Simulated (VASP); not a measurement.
The system is Rb2YbSn2.

```
CELL_PARAMETERS angstrom
0.00000 5.23873 0.00000
5.23873 0.00000 0.00000
2.61937 2.61937 -5.99697
ATOMIC_POSITIONS crystal
Rb 0.75000 0.25000 0.50000
Rb 0.25000 0.75000 0.50000
Yb 0.00000 0.00000 0.00000
Sn 0.37500 0.37500 0.25000
Sn 0.62500 0.62500 0.75000
```

Base run:

```yaml
Program: VASP 6.6.1
Functional: r2SCAN
Potentials_or_basis: VASP PAW PBE potentials, release 64 (Rb_sv, Yb, Sn_d)
Cutoff: 520 eV
k_mesh: 4 × 4 × 4
Occupations: fermi-dirac, width 0.1 eV
Spin: no spin polarisation
```

Its results: band gap on the k mesh zero (band 35 reaches 4.08 eV, above the bottom of band 36 at 3.49 eV); pressure 9.7 GPa; largest force 3.932 eV/Å.

The run is repeated on the same cell with these changes: further incar settings from ALGO = Normal; EDIFF = 1e-06; NBANDS = 43 to ALGO = Normal; EDIFF = 1e-07; NBANDS = 43. What comes out?

Band gap on the k mesh zero (band 35 reaches 4.08 eV, above the bottom of band 36 at 3.49 eV); pressure 10.2 GPa; largest force 3.932 eV/Å.

Caveats: the PAW data sets were made with another functional, which shifts forces and pressure a little; spin-orbit coupling is left out, which moves the levels of the heavy elements; without U or exact exchange the f levels are misplaced, which can close gaps and shift moments and volumes.

Of two timed runs behind this (r2SCAN single point; inputs of 5 atoms), the shorter took 24 min of wall time and the longer 26 min, on one MPI rank of AMD EPYC 9R14 (Zen 4). Launch command: `mpirun -np 1 vasp_std > vasp.out`. The hosts were shared with other jobs, which can slow a run.
